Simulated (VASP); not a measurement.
Zn16O17 (a cell with a defect): single point with PBE

Zn16O17 (a cell with a defect):

```
Zn O
1.0
     6.55983    0.00000    0.00000
    -3.27991    5.68098    0.00000
     0.00000    0.00000   10.58810
Zn O
16 17
Direct
  0.33025 0.17985 0.25538
  0.17561 0.34760 0.99017
  0.30323 0.13381 0.75556
  0.17541 0.34699 0.50701
  0.34478 0.68604 0.23500
  0.15290 0.84436 0.98825
  0.33570 0.66785 0.74171
  0.17175 0.83379 0.48050
  0.85322 0.17993 0.25533
  0.65715 0.31085 0.02859
  0.83400 0.13378 0.75549
  0.67159 0.33935 0.49877
  0.84044 0.67726 0.23008
  0.69517 0.84460 0.98829
  0.83011 0.65666 0.72796
  0.66570 0.83378 0.48040
  0.33510 0.17835 0.44351
  0.17624 0.34879 0.17802
  0.35977 0.19160 0.94393
  0.16816 0.33284 0.69140
  0.33165 0.65972 0.42059
  0.19120 0.86312 0.18846
  0.34485 0.68610 0.92907
  0.17964 0.82236 0.66116
  0.84709 0.17840 0.44346
  0.66254 0.32155 0.22186
  0.83552 0.19190 0.94392
  0.66501 0.32656 0.68959
  0.83714 0.67055 0.42301
  0.67555 0.86314 0.18852
  0.82374 0.64396 0.04057
  0.64617 0.82231 0.66103
  0.95621 0.90928 0.84211
```

* Program: VASP 6.6.1
* Task: single point
* Functional: PBE
* Potentials or basis: VASP PAW PBE potentials, release 64 (Zn, O)
* Cutoff: 520 eV
* k mesh: 1 × 1 × 1
* Occupations: fermi-dirac, width 0.01 eV
* Spin: no spin polarisation

```
Largest force : 0.090 eV/Å
```

Forces on the atoms (eV/Å):
```
Zn  -0.033  0.012  0.009
Zn  -0.002  0.004 -0.017
Zn   0.023  0.003 -0.009
Zn  -0.002  0.013 -0.001
Zn   0.002 -0.019 -0.009
Zn   0.030  0.000 -0.011
Zn   0.001 -0.004  0.020
Zn   0.000  0.001 -0.033
Zn   0.036  0.013  0.010
Zn  -0.001 -0.034  0.011
Zn  -0.023  0.003 -0.006
Zn   0.001  0.011 -0.001
Zn   0.000  0.009  0.042
Zn  -0.032 -0.002 -0.012
Zn  -0.003 -0.034 -0.043
Zn   0.000  0.001 -0.033
O    0.002  0.002  0.007
O    0.001 -0.003  0.005
O   -0.003  0.007 -0.009
O   -0.001  0.001  0.016
O    0.002 -0.012  0.001
O   -0.015 -0.011 -0.022
O    0.003  0.021  0.016
O   -0.017  0.003  0.019
O   -0.004  0.003  0.007
O   -0.001  0.015  0.005
O   -0.001  0.005 -0.008
O    0.003 -0.062  0.016
O    0.001 -0.010 -0.012
O    0.014 -0.010 -0.025
O    0.000  0.005 -0.014
O    0.019  0.000  0.023
O    0.001  0.067  0.060
```

Levels at points of the mesh, in eV from the Fermi level:
| k point | band 146 | band 147 | band 148 | band 149 | band 150 | band 151 |
| --- | --- | --- | --- | --- | --- | --- |
| (0.00, 0.00, 0.00) | -0.44 | -0.39 | -0.29 | 0.28 | 2.87 | 3.02 |

It took 2.2 min on 1 thread of Intel(R) Xeon(R) Processor (Emerald Rapids) (shared host), peak memory 0.45 GiB.

Caveat: the k points lie up to 1.11 Å⁻¹ apart, too coarse for converged energies, forces and pressures; the cell carries a net charge on a neutralising background, which shifts energy and pressure; the cell is charged against a uniform background, so pressure and absolute levels hang on convention.
